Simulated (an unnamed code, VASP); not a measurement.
This is a calculation of CuO for the unnamed code.

input.yaml

```yaml
crystal:
  lattice:
    - [1.9503245957, -2.1095876644, 0.0]
    - [1.9503245957, 2.1095876644, 0.0]
    - [0.0, 0.0, 5.0506754463]
  atoms:
    - { symbol: Cu, position: [0.5, 0.0, 0.0] }
    - { symbol: Cu, position: [0.0, 0.5, 0.5] }
    - { symbol: O, position: [0.5, 0.5, 0.25] }
    - { symbol: O, position: [0.5, 0.5, 0.75] }
hamiltonian:
  xc: r2scan
  pseudopotentials: { kind: paw }
kpoints:
  mp_grid: { grid: [9, 9, 5] }
scf:
  occupations: { method: fermi_dirac, width: 0.05 }
output:
  forces: true
  stress: true
  eigenvalues: true
```

Potentials or basis: unnamed-code PAW.

Command:

```bash
$ dft run input.yaml --threads 2 --pin off --max-ram 5632MiB --backend cpu --events-out ev --progress --plain --runs-dir out
```

Question: Set up the same calculation for VASP 6.6.1. Potentials there: VASP PAW PBE potentials, release 64 (Cu, O).

Answer: As run (the cutoff follows the program's own potentials):

Contents of POSCAR:

```
CuO
1.0
    1.9503245957     -2.1095876644      0.0000000000
    1.9503245957      2.1095876644      0.0000000000
    0.0000000000      0.0000000000      5.0506754463
Cu O
2 2
Direct
    0.5000000000      0.0000000000      0.0000000000
    0.0000000000      0.5000000000      0.5000000000
    0.5000000000      0.5000000000      0.2500000000
    0.5000000000      0.5000000000      0.7500000000
```

The input INCAR.step1:

```
ALGO = Normal
EDIFF = 1E-4
ENCUT = 520
GGA = PE
ISMEAR = -1
LASPH = True
LCHARG = False
LREAL = False
LWAVE = True
NBANDS = 25
NELM = 60
PREC = Accurate
SIGMA = 0.05
```

File INCAR.step2:

```
ALGO = Normal
EDIFF = 1E-7
ENCUT = 520
ISIF = 2
ISMEAR = -1
ISTART = 1
LASPH = True
LCHARG = False
LMIXTAU = True
LREAL = False
LWAVE = False
METAGGA = R2SCAN
NBANDS = 25
NELM = 60
PREC = Accurate
SIGMA = 0.05
```

Contents of KPOINTS:

```
k-points
0
Gamma
  9 9 5
```

Potentials or basis: VASP PAW PBE potentials, release 64 (Cu, O).

Run with:

```bash
$ cat potpaw_PBE.64/Cu/POTCAR potpaw_PBE.64/O/POTCAR > POTCAR
$ cp INCAR.step1 INCAR
$ mpirun -np 1 vasp_std > vasp.out
$ cp INCAR.step2 INCAR
$ mpirun -np 1 vasp_std > vasp.out
```

Both were run:

|  | VASP | unnamed code | unnamed code less VASP |
| --- | --- | --- | --- |
| gap on the k mesh at the Fermi level (eV) | none | none | - |
| pressure (GPa) | 7.1 | 6.0 | -1.07 |
| traceless stress, the component that is largest in VASP (GPa) | 2.74 | 2.35 | -0.387 |

VASP's potentials were made for PBE, not for r2SCAN. A gap of «none» marks a metal or a gap that the smearing closes. With one functional, cell and mesh, what is left measures potentials, basis and numerics. VASP's potentials hold 34 valence electrons a cell and the unnamed code's 50, so a difference there can come from the potentials and not from the codes.

Time and hardware:

- unnamed code: 6.9 s of wall time on 2 threads of an Arm Neoverse V2, started by `dft run input.yaml --threads 2 --pin off --max-ram 5632MiB --backend cpu --events-out ev --progress --plain --runs-dir out`.

Each run was timed once on a host shared with other jobs, which can slow it. A time includes anything else that the run computed. The unnamed code was a development build. These times show the scale of the cost.
